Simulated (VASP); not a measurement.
A run of VASP 6.6.1 is set up as follows.

INCAR

```
SYSTEM = W3Au
  ALGO = Normal
  EDIFF = 1E-6
  ENCUT = 500
  GGA = PS
  GGA_COMPAT = .False.
  ISIF = 2
  ISMEAR = -1
  LASPH = .True.
  LCHARG = .True.
  LELF = .True.
  LREAL = .False.
  LVHAR = .True.
  LWAVE = .False.
  NBANDS = 34
  NELM = 120
  PREC = Accurate
  SIGMA = 0.05
```

KPOINTS

```
k-points
0
Gamma
  6 6 6
  0 0 0
```

Contents of POSCAR:

```
W3Au
1.0
    3.9741444658      0.0000000000      0.0000000000
    0.0000000000      3.9741444658      0.0000000000
    0.0000000000      0.0000000000      3.9741444658
W Au
3 1
Direct
    0.0000000000      0.0000000000      0.0000000000
    0.0000000000      0.5000000000      0.5000000000
    0.5000000000      0.0000000000      0.5000000000
    0.5000000000      0.5000000000      0.0000000000
```

Potentials or basis: VASP PAW PBE potentials, release 64 (W_sv, Au).

The run is started by

```console
$ cat potpaw_PBE.64/W_sv/POTCAR potpaw_PBE.64/Au/POTCAR > POTCAR
$ mpirun -np 1 vasp_std > vasp.out
```

Question: What does it give for the band gap on the k mesh?

Answer: Zero (an odd number of electrons rules out a gap without spin polarisation).

Question: What does it give for the pressure?

Answer: 0.4 GPa.

Caveat: the PAW data sets were made with another functional, which shifts forces and pressure a little; spin-orbit coupling is left out, which moves the levels of the heavy elements.

The PBEsol single point behind this (4 atoms in its input) needed 32 s of wall time on one MPI rank of Intel Xeon (Emerald Rapids). The host was shared, so the time is rough.
